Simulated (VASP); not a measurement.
# NaZr2AgS11 (P1) in VASP: further runs, part 2 of 2

VASP 6.6.1. The steps go on from the part before.

## 3. Single point, PBEsol

INCAR

```
PREC     = Accurate       # precision mode
ENCUT    = 520            # plane-wave cutoff, eV
EDIFF    = 1E-6           # SCF threshold, eV
ISMEAR   = 0              # smearing method
SIGMA    = 0.1            # smearing width, eV
LREAL    = Auto         
LASPH    = T              # aspherical terms in the spheres
NELM     = 100            # most SCF steps
ALGO     = Normal         # electronic algorithm
ISIF     = 2              # what is computed and relaxed
LWAVE    = F              # write WAVECAR
LCHARG   = F              # write CHGCAR
GGA      = PS             # functional
NBANDS   = 67             # bands
```

KPOINTS

```
Automatic mesh
0
Gamma
  2 3 3
```

POSCAR

```
NaZr2AgS11
1.0
    9.4843055700     -0.0063202400     -0.0564659600
   -0.8026782400      6.7943189200      0.0827626700
   -2.6404374700     -2.1887803100      6.1887954200
S Na Zr Ag
11 1 2 1
Direct
    0.3655875316      0.7637684400      0.5994232292
    0.6211388504      0.2407594014      0.3868352641
    0.0382879200      0.3503117615      0.3756031780
    1.0101912448      0.6745633766      0.6496632187
    0.4926331453      0.5052844444      0.9883920696
    0.2984175173      0.2234731684      0.5257128366
    0.6903523260      0.7818201999      0.4925257134
    0.1267048367      0.2493910782      0.8604311303
    0.9017317655      0.7431123149      0.1612852135
    0.7067025002      0.2028322782      0.9396967099
    0.2900522576      0.7801026805      0.0653296273
    1.0226497818      1.0038774732     -0.0147011934
    0.2317720965      0.5149669057      0.7417553637
    0.7542371244      0.5105055947      0.2687984986
    0.5047260350      0.9880527139      0.4935453109
```

Potentials or basis: VASP PAW PBE potentials, release 64 (S, Na_pv, Zr_sv, Ag).

Run with:

```sh
$ cat potpaw_PBE.64/S/POTCAR potpaw_PBE.64/Na_pv/POTCAR potpaw_PBE.64/Zr_sv/POTCAR potpaw_PBE.64/Ag/POTCAR > POTCAR
$ mpirun -np 1 vasp_std > vasp.out
```

OUTCAR:

```text
PREC = Accurate
   ENCUT = 520
   EDIFF = 1E-6
   ISMEAR = 0
   LREAL = Auto
   LASPH = T
   NELM = 100
   ISIF = 2
   GGA = PS

 ion  position               nearest neighbor table
   1  0.366  0.764  0.599-  15 2.35  13 2.62
   2  0.621  0.241  0.387-  15 2.37  14 2.59
   3  0.038  0.350  0.376-  13 2.41   6 2.64   4 2.67  14 2.93
   4  0.010  0.675  0.650-  13 2.43   3 2.67  14 2.70  12 2.78
   5  0.493  0.505  0.988-  13 2.45  14 2.51
   6  0.298  0.223  0.526-  13 2.49   3 2.64  15 2.71
   7  0.690  0.782  0.493-  15 2.38  14 2.41
   8  0.127  0.249  0.860-  12 2.37  13 2.44
   9  0.902  0.743  0.161-  14 2.44  12 2.79
  10  0.707  0.203  0.940-  14 2.56  15 2.87
  11  0.290  0.780  0.065-  13 2.35  15 2.80
  12  0.023  0.004  0.985-   8 2.37   4 2.78   9 2.79
  13  0.232  0.515  0.742-  11 2.35   3 2.41   4 2.43   8 2.44   5 2.45   6 2.49   1 2.62
  14  0.754  0.511  0.269-   7 2.41   9 2.44   5 2.51  10 2.56   2 2.59   4 2.70   3 2.93
[... 901 lines left out ...]

  FORCE on cell =-STRESS in cart. coord.  units (eV):
  Direction    XX          YY          ZZ          XY          YZ          ZX
  --------------------------------------------------------------------------------------
  -------------------------------------------------------------------------------------
  Total       -3.9829348     -4.9954938      0.1440900     -1.2267916      1.7898953     -0.0212875
  in kB      -15.9782619    -20.0403249      0.5780429     -4.9214959      7.1804880     -0.0853987
  external PRESSURE =     -11.8135146 kB  Pullay stress =       0.0000000 kB

 VOLUME and BASIS-vectors are now :
 -----------------------------------------------------------------------------
  energy-cutoff  :      520.00
  volume of cell :      399.38
      direct lattice vectors                 reciprocal lattice vectors
     9.484305570 -0.006320240 -0.056465960     0.105738895  0.011891192  0.049318830
    -0.802678240  6.794318920  0.082762670     0.000407399  0.146596250  0.052020252
    -2.640437470 -2.188780310  6.188795420     0.000959303 -0.001851935  0.161336647

 POSITION                                       TOTAL-FORCE (eV/Angst)
 -----------------------------------------------------------------------------------
      1.27154      3.87497      3.75228        -0.079087      0.038425      0.043467
      4.67640      0.78517      2.37890         0.067594      0.179137     -0.055410
     -0.90981      1.55777      2.35136         0.392265     -0.231561     -0.769009
     -2.16020      3.16116      4.07589        -0.647922      0.758540     -0.592897
      1.65691      1.26658      6.13096         0.603051     -0.121578      0.617606
      1.26279      0.36579      3.25517         0.080736     -0.522617     -0.747712
      4.61948      4.22954      3.07386        -0.221578      0.162014      0.381528
     -1.27039     -0.18965      5.33852         0.665424      1.118030     -0.430512
      7.52996      4.69023      1.00875        -0.248956     -0.501593      0.199814
      4.05856     -0.68315      5.79247        -0.658340      0.470563      0.050351
      1.95227      5.15544      0.45250        -0.043174      0.481999      1.604739
     -2.38991     -2.13040      6.09685        -0.818879     -1.011960      0.602415
     -0.17371      1.87385      4.62010         0.757512     -0.692575     -0.238503
      6.03390      2.87543      1.66320         0.383266     -0.528546     -0.613260
      2.69071      5.62969      3.10773        -0.231912      0.401722     -0.052614
 -----------------------------------------------------------------------------------
    total drift:                               -0.000818      0.005565     -0.002316

  FREE ENERGIE OF THE ION-ELECTRON SYSTEM (eV)
  ---------------------------------------------------
  free  energy   TOTEN  =       -69.7065610746 eV

  energy  without entropy=      -69.6108953100  energy(sigma->0) =      -69.65872819
```

OSZICAR:

```text
N       E                     dE             d eps       ncg     rms          rms(c)
DAV:   1     0.880346088341E+03    0.88035E+03   -0.47503E+04  1356   0.146E+03
DAV:   2     0.163804175864E+02   -0.86397E+03   -0.83883E+03  1620   0.339E+02
DAV:   3    -0.699072932031E+02   -0.86288E+02   -0.82804E+02  1744   0.108E+02
DAV:   4    -0.761819631758E+02   -0.62747E+01   -0.62291E+01  2280   0.260E+01
[... 15 lines left out ...]
DAV:  20    -0.697066143722E+02    0.68567E-04   -0.15686E-04  1568   0.358E-02    0.753E-02
DAV:  21    -0.697065791162E+02    0.35256E-04   -0.81396E-05  1600   0.330E-02    0.464E-02
DAV:  22    -0.697065687834E+02    0.10333E-04   -0.39948E-05  1485   0.163E-02    0.308E-02
DAV:  23    -0.697065616870E+02    0.70964E-05   -0.19557E-05  1512   0.158E-02    0.115E-02
DAV:  24    -0.697065610746E+02    0.61237E-06   -0.59325E-06  1304   0.761E-03
   1 F= -.69706561E+02 E0= -.69658728E+02  d E =-.956658E-01
```

stdout:

```text
POSCAR found type information on POSCAR S NaZrAg
 POSCAR found :  4 types and      15 ions
 scaLAPACK will be used
 -----------------------------------------------------------------------------
|                                                                             |
|                                                                             |
|     You enforced a specific xc type in the INCAR file but a different       |
|     I HOPE YOU KNOW WHAT YOU ARE DOING!                                     |
|                                                                             |
 -----------------------------------------------------------------------------

 LDA part: xc-table for (Slater+PW92), standard interpolation
 POSCAR, INCAR and KPOINTS ok, starting setup
 FFT: planning ... GRIDC
 FFT: planning ... GRID_SOFT
 FFT: planning ... GRID
 WAVECAR not read
 entering main loop
```

Wall time 12 min (1 thread of Intel Xeon Platinum 8488C (Sapphire Rapids), shared host); peak memory 0.58 GiB.

Results:

- Free energy: -69.7066 eV
- Pressure: -1.2 GPa
- Largest force: 1.676 eV/Å
- Band gap on the k mesh: zero (bands 54 and 55 overlap by 0.12 eV)

Forces in eV/Å, atoms in the order of the input:
```
S   -0.079  0.038  0.043
S    0.068  0.179 -0.055
S    0.392 -0.232 -0.769
S   -0.648  0.759 -0.593
S    0.603 -0.122  0.618
S    0.081 -0.523 -0.748
S   -0.222  0.162  0.382
S    0.665  1.118 -0.431
S   -0.249 -0.502  0.200
S   -0.658  0.471  0.050
S   -0.043  0.482  1.605
Na  -0.819 -1.012  0.602
Zr   0.758 -0.693 -0.239
Zr   0.383 -0.529 -0.613
Ag  -0.232  0.402 -0.053
```

Caveat: the k points lie up to 0.37 Å⁻¹ apart; the PAW data sets were made with another functional, which shifts forces and pressure a little.

## 4. Single point, PBEsol

INCAR

```
SYSTEM = NaZr2AgS11
ALGO = Normal
EDIFF = 1E-6
ENCUT = 520
GGA = PS
ISIF = 2
ISMEAR = 0
LASPH = .TRUE.
LCHARG = .FALSE.
LREAL = Auto
LWAVE = .FALSE.
NBANDS = 67
NELM = 100
PREC = Accurate
SIGMA = 0.1
```

KPOINTS

```
k-points
0
G
  2 3 3
  0 0 0
```

POSCAR

```
NaZr2AgS11
1.0
    9.4843055700     -0.0063202400     -0.0564659600
   -0.8026782400      6.7943189200      0.0827626700
   -2.6404374700     -2.1887803100      6.1887954200
S Na Zr Ag
11 1 2 1
Direct
    0.3739386149      0.7787956115      0.5938053125
    0.6052060195      0.2263715673      0.3795815283
    0.0511453842      0.3583575912      0.3879404923
    1.0150067715      0.6777389681      0.6391096452
    0.4911304096      0.5070754744      0.9902754598
    0.2865924955      0.2197573843      0.5209391802
    0.6936511999      0.7815500732      0.5066083619
    0.1349358578      0.2515397733      0.8631453808
    0.9088059554      0.7534309900      0.1677891366
    0.6969576314      0.2049629869      0.9393404860
    0.2913070290      0.7759182860      0.0756746394
    1.0316578293      1.0047679504     -0.0179092571
    0.2316961948      0.5134301388      0.7392965494
    0.7503220727      0.5085265361      0.2667363405
    0.5041370372      0.9848685232      0.4923128051
```

Potentials or basis: VASP PAW PBE potentials, release 64 (S, Na_pv, Zr_sv, Ag).

Run with:

```sh
$ cat potpaw_PBE.64/S/POTCAR potpaw_PBE.64/Na_pv/POTCAR potpaw_PBE.64/Zr_sv/POTCAR potpaw_PBE.64/Ag/POTCAR > POTCAR
$ mpirun -np 1 vasp_std > vasp.out
```

OUTCAR:

```text
SYSTEM = NaZr2AgS11
   EDIFF = 1E-6
   ENCUT = 520
   GGA = PS
   ISIF = 2
   ISMEAR = 0
   LASPH = .TRUE.
   LREAL = Auto
   NELM = 100
   PREC = Accurate

 ion  position               nearest neighbor table
   1  0.374  0.779  0.594-  15 2.19  13 2.76
   2  0.605  0.226  0.380-  15 2.27  14 2.69
   3  0.051  0.358  0.388-  13 2.29   6 2.48   4 2.59  14 3.04
   4  0.015  0.678  0.639-  13 2.42   3 2.59  14 2.71  12 2.79
   5  0.491  0.507  0.990-  13 2.44  14 2.49
   6  0.287  0.220  0.521-  13 2.45   3 2.48  15 2.80
   7  0.694  0.782  0.507-  15 2.39  14 2.45
   8  0.135  0.252  0.863-  12 2.34  13 2.42
   9  0.909  0.753  0.168-  14 2.52
  10  0.697  0.205  0.939-  14 2.52  15 2.86
  11  0.291  0.776  0.076-  13 2.41  15 2.74
  12  0.032  0.005  0.982-   8 2.34   4 2.79
  13  0.232  0.513  0.739-   3 2.29  11 2.41   8 2.42   4 2.42   5 2.44   6 2.45   1 2.76
  14  0.750  0.509  0.267-   7 2.45   5 2.49   9 2.52  10 2.52   2 2.69   4 2.71   3 3.04
  15  0.504  0.985  0.492-   1 2.19   2 2.27   7 2.39  11 2.74   6 2.80  10 2.86

  LATTYP: Found a triclinic cell.
 ALAT       =     8.5087291975
 B/A-ratio  =     0.8315673999
 C/A-ratio  =     1.6492163951
 COS(alpha) =     0.0020769762
 COS(beta)  =     0.6192083194
 COS(gamma) =     0.6282651953

  Lattice vectors:

 A1 = (  -3.4431157100,   4.6055386100,   6.2715580900)
 A2 = (  -2.6404374700,  -2.1887803100,   6.1887954200)
 A3 = (   5.2385116200,  11.3935372900,   6.2978548000)

Analysis of symmetry for initial positions (statically):
=====================================================================
 Subroutine PRICEL returns:
 Original cell was already a primitive cell.

 Routine SETGRP: Setting up the symmetry group for a
 triclinic supercell.
[... 160 lines left out ...]
   LRPA    =     F    only Hartree local field effects (RPA)
 non-spin polarized calculation
 Gauss-broadening in eV      SIGMA  =   0.10
  energy-cutoff  :      520.00
  volume of cell :      399.38
 maximum number of plane-waves:     10775
 NGX is ok and might be reduce to    72

 number of electron     108.0000010 magnetization

 Free energy of the ion-electron system (eV)
  ---------------------------------------------------
  ext. energy  EPLUGINS =         0.00000000
  ---------------------------------------------------
  free energy    TOTEN  =       -69.59500895 eV

  energy without entropy =      -69.50801241  energy(sigma->0) =      -69.55151068

 E-fermi :   1.7351     XC(G=0):  -8.5723

 val. band max:        1.7238696791   @ k =  -0.0000   0.3333   0.0000
 cond. band min:       1.7422009377   @ k =   0.0000   0.0000   0.0000
 fundamental gap:      0.0183312586
 Fermi energy:         1.7351132040

 k-point     1 :       0.0000    0.0000    0.0000
  band No.  band energies     occupation
      1     -46.8500      2.00000
      2     -45.9709      2.00000
      3     -25.0128      2.00000
      4     -24.9515      2.00000
      5     -24.8735      2.00000
      6     -24.4228      2.00000
[... 679 lines left out ...]
     65       5.4039      0.00000
     66       5.7659      0.00000
 [bands above 66 left out]

------------------------ aborting loop because EDIFF is reached ----------------------------------------

  FORCE on cell =-STRESS in cart. coord.  units (eV):
  Direction    XX          YY          ZZ          XY          YZ          ZX
  --------------------------------------------------------------------------------------
  -------------------------------------------------------------------------------------
  Total       -3.4127987     -2.6784808      4.3113959     -0.2447093      1.3757450      0.6036095
  in kB      -13.6910578    -10.7452092     17.2959428     -0.9816954      5.5190493      2.4214883
  external PRESSURE =      -2.3801081 kB  Pullay stress =       0.0000000 kB

 VOLUME and BASIS-vectors are now :
 -----------------------------------------------------------------------------
  energy-cutoff  :      520.00
  volume of cell :      399.38
      direct lattice vectors                 reciprocal lattice vectors
     9.484305570 -0.006320240 -0.056465960     0.105738895  0.011891192  0.049318830
    -0.802678240  6.794318920  0.082762670     0.000407399  0.146596250  0.052020252
    -2.640437470 -2.188780310  6.188795420     0.000959303 -0.001851935  0.161336647

 POSITION                                       TOTAL-FORCE (eV/Angst)
 -----------------------------------------------------------------------------------
      1.35352      3.98931      3.71828        -1.008990     -1.119737      0.526732
      4.55599      0.70340      2.33371         0.470352      0.936849     -0.297303
     -0.82690      1.58536      2.42765         0.471531     -0.637409     -1.939247
     -2.08921      3.20581      4.01056        -0.888117      0.956225     -0.817561
      1.63625      1.27463      6.14285         0.765683     -0.113847      0.836025
      1.16623      0.35107      3.22599        -0.139208     -0.611673     -1.277259
      4.61380      4.19686      3.16081        -0.003624     -0.049073      0.449421
     -1.20121     -0.18105      5.35503         0.688195      1.207142     -0.392731
      7.57159      4.74605      1.04945        -0.645843     -0.972236      0.363198
      3.96537     -0.66783      5.79099        -0.717728      0.518468      0.066694
      1.94022      5.10436      0.51610         0.152352      0.174964      1.226621
     -2.29672     -2.11739      6.07657        -0.913234     -1.201132      0.642612
     -0.16671      1.86879      4.60477         0.935193      0.041308      1.401004
      6.00380      2.86652      1.65050         0.380906     -0.002417     -0.430519
      2.69094      5.61076      3.09987         0.452533      0.872567     -0.357687
 -----------------------------------------------------------------------------------
    total drift:                                0.005065     -0.000400     -0.004787

  FREE ENERGIE OF THE ION-ELECTRON SYSTEM (eV)
  ---------------------------------------------------
  free  energy   TOTEN  =       -69.5950089545 eV

  energy  without entropy=      -69.5080124118  energy(sigma->0) =      -69.55151068
```

OSZICAR:

```text
N       E                     dE             d eps       ncg     rms          rms(c)
DAV:   1     0.885795613580E+03    0.88580E+03   -0.47467E+04  1348   0.146E+03
DAV:   2     0.181708541310E+02   -0.86762E+03   -0.84260E+03  1604   0.341E+02
DAV:   3    -0.704302714034E+02   -0.88601E+02   -0.84782E+02  1784   0.109E+02
DAV:   4    -0.767072524168E+02   -0.62770E+01   -0.62317E+01  2232   0.259E+01
[... 16 lines left out ...]
DAV:  21    -0.695950236983E+02    0.39028E-04   -0.75554E-05  1656   0.272E-02    0.424E-02
DAV:  22    -0.695950143622E+02    0.93362E-05   -0.20475E-05  1568   0.143E-02    0.252E-02
DAV:  23    -0.695950105809E+02    0.37813E-05   -0.66348E-06  1208   0.780E-03    0.140E-02
DAV:  24    -0.695950088732E+02    0.17077E-05   -0.66442E-06  1136   0.886E-03    0.311E-03
DAV:  25    -0.695950089545E+02   -0.81288E-07   -0.11180E-06   742   0.395E-03
   1 F= -.69595009E+02 E0= -.69551511E+02  d E =-.869965E-01
```

stdout:

```text
POSCAR found type information on POSCAR S NaZrAg
 POSCAR found :  4 types and      15 ions
 scaLAPACK will be used
 -----------------------------------------------------------------------------
|                                                                             |
|                                                                             |
|     You enforced a specific xc type in the INCAR file but a different       |
|     I HOPE YOU KNOW WHAT YOU ARE DOING!                                     |
|                                                                             |
 -----------------------------------------------------------------------------

 LDA part: xc-table for (Slater+PW92), standard interpolation
 POSCAR, INCAR and KPOINTS ok, starting setup
 FFT: planning ... GRIDC
 FFT: planning ... GRID_SOFT
 FFT: planning ... GRID
 WAVECAR not read
 entering main loop
```

Wall time 11 min (1 thread of Intel Xeon Platinum 8488C (Sapphire Rapids), shared host); peak memory 0.58 GiB.

Results:

```
Free energy            : -69.5950 eV
Pressure               : -0.2 GPa
Largest force          : 2.095 eV/Å
Band gap on the k mesh : zero (bands 54 and 55 overlap by 0.16 eV)
```

Forces on the atoms (eV/Å):
```
S   -1.009 -1.120  0.527
S    0.470  0.937 -0.297
S    0.472 -0.637 -1.939
S   -0.888  0.956 -0.818
S    0.766 -0.114  0.836
S   -0.139 -0.612 -1.277
S   -0.004 -0.049  0.449
S    0.688  1.207 -0.393
S   -0.646 -0.972  0.363
S   -0.718  0.518  0.067
S    0.152  0.175  1.227
Na  -0.913 -1.201  0.643
Zr   0.935  0.041  1.401
Zr   0.381 -0.002 -0.431
Ag   0.453  0.873 -0.358
```

Levels at points of the mesh, in eV from the Fermi level:
| k point | band 51 | band 52 | band 53 | band 54 | band 55 | band 56 | band 57 | band 58 |
| --- | --- | --- | --- | --- | --- | --- | --- | --- |
| (0.00, 0.00, 0.00) | -0.23 | -0.13 | 0.01 | 0.06 | 0.13 | 0.37 | 0.51 | 0.55 |
| (0.50, 0.00, 0.00) | -0.36 | -0.24 | -0.08 | 0.14 | 0.16 | 0.27 | 0.40 | 0.46 |

Caveat: the k points lie up to 0.37 Å⁻¹ apart; the PAW data sets were made with another functional, which shifts forces and pressure a little.

## 5. Overview

| cell | gap on the mesh (eV) | pressure (GPa) | largest force (eV/Å) |
| --- | --- | --- | --- |
| as given, atomic positions A | none | -1.5 | 1.48 |
| as given, atomic positions B | none | -1.2 | 1.68 |
| as given, atomic positions C | none | -0.2 | 2.10 |

Alike in all rows: task single point; level PBEsol; potentials or basis VASP PAW PBE potentials, release 64 (S, Na_pv, Zr_sv, Ag); no spin polarisation; k mesh 2 × 3 × 3; cutoff (eV) 520; smearing gaussian 0.1 eV.

Caveats: all runs use coarse meshes; the PAW data sets were made with another functional, which shifts forces and pressure a little.

Absolute energies hang on the potentials; compare differences alone.

The gap in the log of VASP goes by the Fermi energy; the results here count the filled bands.